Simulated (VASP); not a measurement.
# Mo (Im-3m) in VASP: a series of runs

Mo is run at these levels: LDA; tasks: relaxation of cell and atoms, single point.

Program: VASP 6.6.1. These are calculated values, not measurements. Logs are shortened: lines on timing, memory, paths and dates and some standing lists are left out, and cuts for length are marked.

**1. The cell of the first run**

Symmetry: Im-3m, No. 229, cubic system. The conventional cell has a = 3.130 Å, b = 3.130 Å, c = 3.130 Å, α = 90.00°, β = 90.00°, γ = 90.00°. Mo (site symmetry m-3m) has 14 Mo at 2.71 to 3.13 Å within 3.6 Å.

**2. Relaxation of cell and atoms, LDA**

The input, INCAR:

```
PREC     = Accurate       # precision mode
ENCUT    = 500            # plane-wave cutoff, eV
EDIFF    = 1E-7           # SCF threshold, eV
ISMEAR   = 0              # smearing method
SIGMA    = 0.1            # smearing width, eV
LREAL    = False          # projectors in reciprocal space
LASPH    = True           # aspherical terms in the spheres
NELM     = 120            # most SCF steps
ALGO     = Normal         # electronic algorithm
ISIF     = 3              # what is computed and relaxed
LWAVE    = False          # write WAVECAR
LCHARG   = False          # write CHGCAR
IBRION   = 2              # ionic algorithm
NSW      = 100            # ionic steps
EDIFFG   = -0.002         # ionic threshold
GGA_COMPAT= False        
NELMIN   = 4
```

The input, KPOINTS:

```
regular mesh
0
Gamma
  18 18 18
```

The input, POSCAR:

```
Mo
1.0
   -1.5650000000      1.5650000000      1.5650000000
    1.5650000000     -1.5650000000      1.5650000000
    1.5650000000      1.5650000000     -1.5650000000
Mo
1
Direct
    0.0000000000      0.0000000000      0.0000000000
```

Potentials or basis: VASP PAW LDA potentials, release 64 (Mo_sv).

Started as:

```console
$ cat potpaw_LDA.64/Mo_sv/POTCAR > POTCAR
$ mpirun -np 1 vasp_std > vasp.out
```

OUTCAR:

```text
PREC = Accurate
   ENCUT = 500
   EDIFF = 1E-7
   ISMEAR = 0
   LREAL = False
   LASPH = True
   NELM = 120
   ISIF = 3
   IBRION = 2
   NSW = 100
   EDIFFG = -0.002
   NELMIN = 4

 ion  position               nearest neighbor table
   1  0.000  0.000  0.000-

  LATTYP: Found a body centered cubic cell.
 ALAT       =     3.1300000000

  Lattice vectors:

 A1 = (  -1.5650000000,   1.5650000000,   1.5650000000)
 A2 = (   1.5650000000,  -1.5650000000,   1.5650000000)
 A3 = (   1.5650000000,   1.5650000000,  -1.5650000000)

Analysis of symmetry for initial positions (statically):
=====================================================================
 Subroutine PRICEL returns:
 Original cell was already a primitive cell.

 Routine SETGRP: Setting up the symmetry group for a
 body centered cubic supercell.

 Subroutine GETGRP returns: Found 48 space group operations
 (whereof 48 operations were pure point group operations)
 out of a pool of 48 trial point group operations.

The static configuration has the point symmetry O_h .

Analysis of symmetry for dynamics (positions and initial velocities):
=====================================================================
 Subroutine PRICEL returns:
 Original cell was already a primitive cell.

 Routine SETGRP: Setting up the symmetry group for a
 body centered cubic supercell.

 Subroutine GETGRP returns: Found 48 space group operations
 (whereof 48 operations were pure point group operations)
 out of a pool of 48 trial point group operations.

The dynamic configuration has the point symmetry O_h .

 Subroutine INISYM returns: Found 48 space group operations
 (whereof 48 operations are pure point group operations),
 and found     1 'primitive' translations

----------------------------------------------------------------------------------------

                                     Primitive cell

  volume of cell :      15.3321

  direct lattice vectors                    reciprocal lattice vectors
    -1.565000000  1.565000000  1.565000000     0.000000000  0.319488818  0.319488818
     1.565000000 -1.565000000  1.565000000     0.319488818  0.000000000  0.319488818
     1.565000000  1.565000000 -1.565000000     0.319488818  0.319488818  0.000000000

  length of vectors
     2.710659514  2.710659514  2.710659514     0.451825419  0.451825419  0.451825419

  position of ions in fractional coordinates (direct lattice)
     0.000000000  0.000000000  0.000000000

  ion indices of the primitive-cell ions
   primitive index   ion index
                 1           1

----------------------------------------------------------------------------------------

 KPOINTS: regular mesh

Automatic generation of k-mesh.
 Grid dimensions read from file:
 generate k-points for:   18   18   18

 Generating k-lattice:

  Cartesian coordinates                     Fractional coordinates (reciprocal lattice)
     0.000000000  0.017749379  0.017749379     0.055555556  0.000000000  0.000000000
     0.017749379  0.000000000  0.017749379     0.000000000  0.055555556  0.000000000
     0.017749379  0.017749379  0.000000000     0.000000000  0.000000000  0.055555556

  Length of vectors
     0.025101412  0.025101412  0.025101412

  Shift w.r.t. Gamma in fractional coordinates (k-lattice)
     0.000000000  0.000000000  0.000000000

 Subroutine IBZKPT returns following result:
 ===========================================

 Found    195 irreducible k-points:

 Following reciprocal coordinates:
            Coordinates               Weight
  0.000000  0.000000  0.000000      1.000000
  0.055556  0.000000  0.000000     12.000000
  0.111111  0.000000  0.000000     12.000000
  0.166667  0.000000  0.000000     12.000000
  0.222222  0.000000  0.000000     12.000000
  0.277778  0.000000  0.000000     12.000000
[... 16 lines left out ...]
  0.333333  0.111111 -0.000000     48.000000
  0.388889  0.111111  0.000000     48.000000
 [... further k-points ...]
   k-points           NKPTS =    195   k-points in BZ     NKDIM =    195   number of bands    NBANDS=     11
   number of dos      NEDOS =    301   number of ions     NIONS =      1
   total plane-waves  NPLWV =   8000
   dimension x,y,z NGX =    20 NGY =   20 NGZ =   20
   dimension x,y,z NGXF=    40 NGYF=   40 NGZF=   40
   ions per type =               1
   NGX,Y,Z   is equivalent  to a cutoff of  12.27, 12.27, 12.27 a.u.
   NGXF,Y,Z  is equivalent  to a cutoff of  24.53, 24.53, 24.53 a.u.
 SYSTEM =  unknown system
   PREC   = accura    normal or accurate (medium, high low for compatibility)
   ISTART =      0    job   : 0-new  1-cont  2-samecut
   ICHARG =      2    charge: 1-file 2-atom 10-const
   ISPIN  =      1    spin polarized calculation?
   LNONCOLLINEAR =      F non collinear calculations
   LSORBIT =      F    spin-orbit coupling
   LASPH  =      T    aspherical Exc in radial PAW
   ENCUT  =  500.0 eV  36.75 Ry    6.06 a.u.   4.94  4.94  4.94*2*pi/ulx,y,z
   NELM   =    120;   NELMIN=  4; NELMDL= -5     # of ELM steps
   EDIFF  = 0.1E-06   stopping-criterion for ELM
   LREAL  =      F    real-space projection
   EDIFFG = -.2E-02   stopping-criterion for IOM
   NSW    =    100    number of steps for IOM
   IBRION =      2    ionic relax: 0-MD 1-quasi-New 2-CG
   NFREE  =      1    steps in history (QN), initial steepest desc. (CG)
   ISIF   =      3    stress and relaxation
   ISYM   =      2    0-nonsym 1-usesym 2-fastsym
   POTIM  = 0.5000    time-step for ionic-motion
   TEBEG  =    0.0;   TEEND  =   0.0 temperature during run
   PSTRESS=    0.0 pullay stress
   NELECT =      14.0000    total number of electrons
   NUPDOWN=      -1.0000    fix difference up-down
   EMIN   =  10.00;   EMAX   =-10.00  energy-range for DOS
   EFERMI =   0.00;   METHOD = LEGACY
   ISMEAR =     0;   SIGMA  =   0.10  broadening in eV -4-tet -1-fermi 0-gaus
   EFERMI_NEDOS =   21; number of points for ismear=-14 and -15
   IALGO  =     38    algorithm
   IMIX   =      4    mixing-type and parameters
     AMIX     =   0.40;   BMIX     =  1.00
     AMIX_MAG =   1.60;   BMIX_MAG =  1.00
  volume/ion in A,a.u.               =      15.33       103.47
  Fermi-wavevector in a.u.,A,eV,Ry     =   1.588241  3.001341 34.320841  2.522511
  Thomas-Fermi vector in A             =   2.687275
   LORBIT       =      0    0 simple, 1 ext, 2 COOP (PROOUT), +10 PAW based schemes
   GGA     = CA    functional components
   LHFCALC =     F    Hartree Fock is set to
   AEXX    =    0.0000 exact exchange contribution
   IVDW    =     0    specifies the selected vdW correction
   LEPSILON=     F    determine dielectric tensor
   LRPA    =     F    only Hartree local field effects (RPA)
 conjugate gradient relaxation of ions
 non-spin polarized calculation
 Gauss-broadening in eV      SIGMA  =   0.10
  energy-cutoff  :      500.00
  volume of cell :       15.33
 maximum number of plane-waves:       402
   NGX =  9   NGY =  9   NGZ =  9

--------------------------------------- Ionic step        1  -------------------------------------------

 number of electron      13.9999998 magnetization

 Free energy of the ion-electron system (eV)
  ---------------------------------------------------
  ext. energy  EPLUGINS =         0.00000000
  ---------------------------------------------------
  free energy    TOTEN  =       -12.12800438 eV

  energy without entropy =      -12.12575320  energy(sigma->0) =      -12.12687879

------------------------ aborting loop because EDIFF is reached ----------------------------------------

  FORCE on cell =-STRESS in cart. coord.  units (eV):
  Direction    XX          YY          ZZ          XY          YZ          ZX
  --------------------------------------------------------------------------------------
  -------------------------------------------------------------------------------------
  Total       -0.3761744     -0.3761744     -0.3761744     -0.0000000     -0.0000000      0.0000000
  in kB      -39.3094376    -39.3094376    -39.3094376     -0.0000000     -0.0000000      0.0000000
  external PRESSURE =     -39.3094376 kB  Pullay stress =       0.0000000 kB
[... 90 lines left out ...]
  energy  without entropy=      -12.1284533595  energy(sigma->0) =      -12.12952702

--------------------------------------- Ionic step        4  -------------------------------------------

 number of electron      13.9999996 magnetization

 Free energy of the ion-electron system (eV)
  ---------------------------------------------------
  ext. energy  EPLUGINS =         0.00000000
  ---------------------------------------------------
  free energy    TOTEN  =       -12.13060139 eV

  energy without entropy =      -12.12845602  energy(sigma->0) =      -12.12952871

 E-fermi :  13.0417     XC(G=0): -13.7898

 val. band max:       13.0293518306   @ k =  -0.3889   0.4444   0.2778
 cond. band min:      13.0887898874   @ k =  -0.3333   0.3889   0.2778
 fundamental gap:      0.0594380568
 Fermi energy:        13.0417194993

 k-point     1 :       0.0000    0.0000    0.0000
  band No.  band energies     occupation
      1     -47.9357      2.00000
      2     -21.2942      2.00000
      3     -21.2942      2.00000
      4     -21.2942      2.00000
      5       5.6779      2.00000
      6      11.5686      2.00000
      7      11.5686      2.00000
      8      11.5686      2.00000
      9      14.6952      0.00000
     10      14.6952      0.00000
     11      27.8821      0.00000
[... 309 lines left out ...]
 k-point    24 :       0.3889    0.1111    0.0000
  band No.  band energies     occupation
      1     -47.6257      2.00000
      2     -22.7741      2.00000
      3     -21.8392      2.00000
      4     -21.3775      2.00000
      5       7.9065      2.00000
      6       9.6058      2.00000
      7      13.0911      0.48496
      8      14.6217      0.00000
      9      15.8304      0.00000
     10      18.6911      0.00000
     11      25.1493      0.00000

 [... further k-points ...]

------------------------ aborting loop because EDIFF is reached ----------------------------------------

  FORCE on cell =-STRESS in cart. coord.  units (eV):
  Direction    XX          YY          ZZ          XY          YZ          ZX
  --------------------------------------------------------------------------------------
  -------------------------------------------------------------------------------------
  Total        0.0011427      0.0011427      0.0011427     -0.0000000      0.0000000     -0.0000000
  in kB        0.1210695      0.1210695      0.1210695     -0.0000000      0.0000000     -0.0000000
  external PRESSURE =       0.1210695 kB  Pullay stress =       0.0000000 kB
[... 16 lines left out ...]
  FREE ENERGIE OF THE ION-ELECTRON SYSTEM (eV)
  ---------------------------------------------------
  free  energy   TOTEN  =       -12.1306013883 eV

  energy  without entropy=      -12.1284560225  energy(sigma->0) =      -12.12952871

 reached required accuracy - stopping structural energy minimisation
```

Run time: 48 s. Hardware: 1 thread of Intel Xeon 8481C, shared host; peak memory 0.15 GiB.

What came out:

| Quantity | Value |
| --- | --- |
| Free energy | -12.1306 eV |
| Relaxed volume | 15.12 Å³/atom |
| Relaxed cell | a = 2.698 Å, b = 2.698 Å, c = 2.698 Å, α = 109.47°, β = 109.47°, γ = 109.47° |
| Space group after relaxing (to 0.1 Å) | Im-3m (No. 229) |
| Energy gained by relaxing | 2.6 meV/atom |
| Ionic steps | 4 |
| Pressure after relaxing | 0.0 GPa |
| Band gap on the k mesh | zero (bands 7 and 8 overlap by 5.64 eV) |

The path:
| step | energy change (eV) | largest force (eV/Å) | pressure (GPa) | volume (Å³) |
| --- | --- | --- | --- | --- |
| 1 | 0.0000 | 0.0000 | -3.93 | 15.33 |
| 2 | 0.0217 | 0.0000 | 13.23 | 14.51 |
| 3 | -0.0026 | 0.0000 | -0.07 | 15.13 |
| 4 | -0.0026 | 0.0000 | 0.01 | 15.12 |

Final structure:
```yaml
crystal:
  lattice:
    - [-1.55782, 1.55782, 1.55782]
    - [1.55782, -1.55782, 1.55782]
    - [1.55782, 1.55782, -1.55782]
  atoms:
    - { symbol: Mo, position: [0.00000, 0.00000, 0.00000] }
```

**3. Single point, LDA**

This run uses another cell than the first one, of 15.06 Å³/atom.

The input, INCAR:

```
SYSTEM = Mo
PREC = Accurate
ENCUT = 500
EDIFF = 1E-6
ISMEAR = 0
SIGMA = 0.1
LREAL = .FALSE.
LASPH = .TRUE.
NELM = 120
ALGO = Normal
ISIF = 2
LWAVE = .FALSE.
LCHARG = .TRUE.
GGA = CA
LELF = .TRUE.
LVHAR = .TRUE.
NBANDS = 13
GGA_COMPAT = .FALSE.
```

The input, KPOINTS:

```
Automatic mesh
0
G
  18 18 18
  0 0 0
```

The input, POSCAR:

```
Mo
1.0
   -1.5557411990      1.5557411990      1.5557411990
    1.5557411990     -1.5557411990      1.5557411990
    1.5557411990      1.5557411990     -1.5557411990
Mo
1
Direct
    0.0000000000      0.0000000000      0.0000000000
```

Potentials or basis: VASP PAW LDA potentials, release 64 (Mo_sv).

Started as:

```console
$ cat potpaw_LDA.64/Mo_sv/POTCAR > POTCAR
$ mpirun -np 1 vasp_std > vasp.out
```

OUTCAR:

```text
SYSTEM = Mo
   PREC = Accurate
   ENCUT = 500
   EDIFF = 1E-6
   ISMEAR = 0
   LREAL = .FALSE.
   LASPH = .TRUE.
   NELM = 120
   ISIF = 2
   GGA = CA

 ion  position               nearest neighbor table
   1  0.000  0.000  0.000-

  LATTYP: Found a body centered cubic cell.
 ALAT       =     3.1114823980

  Lattice vectors:

 A1 = (  -1.5557411990,   1.5557411990,   1.5557411990)
 A2 = (   1.5557411990,  -1.5557411990,   1.5557411990)
 A3 = (   1.5557411990,   1.5557411990,  -1.5557411990)
[... 562 lines left out ...]
     13      30.5183      0.00000

 [... further k-points ...]

------------------------ aborting loop because EDIFF is reached ----------------------------------------

  FORCE on cell =-STRESS in cart. coord.  units (eV):
  Direction    XX          YY          ZZ          XY          YZ          ZX
  --------------------------------------------------------------------------------------
  -------------------------------------------------------------------------------------
  Total        0.1119599      0.1119599      0.1119599     -0.0000000     -0.0000000      0.0000000
  in kB       11.9097007     11.9097007     11.9097007     -0.0000000     -0.0000000      0.0000000
  external PRESSURE =      11.9097007 kB  Pullay stress =       0.0000000 kB

 VOLUME and BASIS-vectors are now :
 -----------------------------------------------------------------------------
  energy-cutoff  :      500.00
  volume of cell :       15.06
      direct lattice vectors                 reciprocal lattice vectors
    -1.555741199  1.555741199  1.555741199     0.000000000  0.321390216  0.321390216
     1.555741199 -1.555741199  1.555741199     0.321390216  0.000000000  0.321390216
     1.555741199  1.555741199 -1.555741199     0.321390216  0.321390216  0.000000000

 POSITION                                       TOTAL-FORCE (eV/Angst)
 -----------------------------------------------------------------------------------
      0.00000      0.00000      0.00000        -0.000000      0.000000     -0.000000
 -----------------------------------------------------------------------------------
    total drift:                                0.000000     -0.000000      0.000000

  FREE ENERGIE OF THE ION-ELECTRON SYSTEM (eV)
  ---------------------------------------------------
  free  energy   TOTEN  =       -12.1302256564 eV

  energy  without entropy=      -12.1281088492  energy(sigma->0) =      -12.12916725
```

stdout:

```text
POSCAR found type information on POSCAR Mo
 POSCAR found :  1 types and       1 ions
 scaLAPACK will be used
 LDA part: xc-table for (Slater(with rela. corr.)+CA(PZ))
 , standard interpolation
 POSCAR, INCAR and KPOINTS ok, starting setup
 FFT: planning ... GRIDC
 FFT: planning ... GRID_SOFT
 FFT: planning ... GRID
 WAVECAR not read
 entering main loop
```

Run time: 23 s. Hardware: 1 thread of Intel Xeon 8481C, shared host; peak memory 0.14 GiB.

What came out:

- Free energy: -12.1302 eV
- Pressure: 1.2 GPa
- Band gap on the k mesh: zero (bands 7 and 8 overlap by 5.67 eV)

The gap in the log of VASP goes by the Fermi energy; the results here count the filled bands.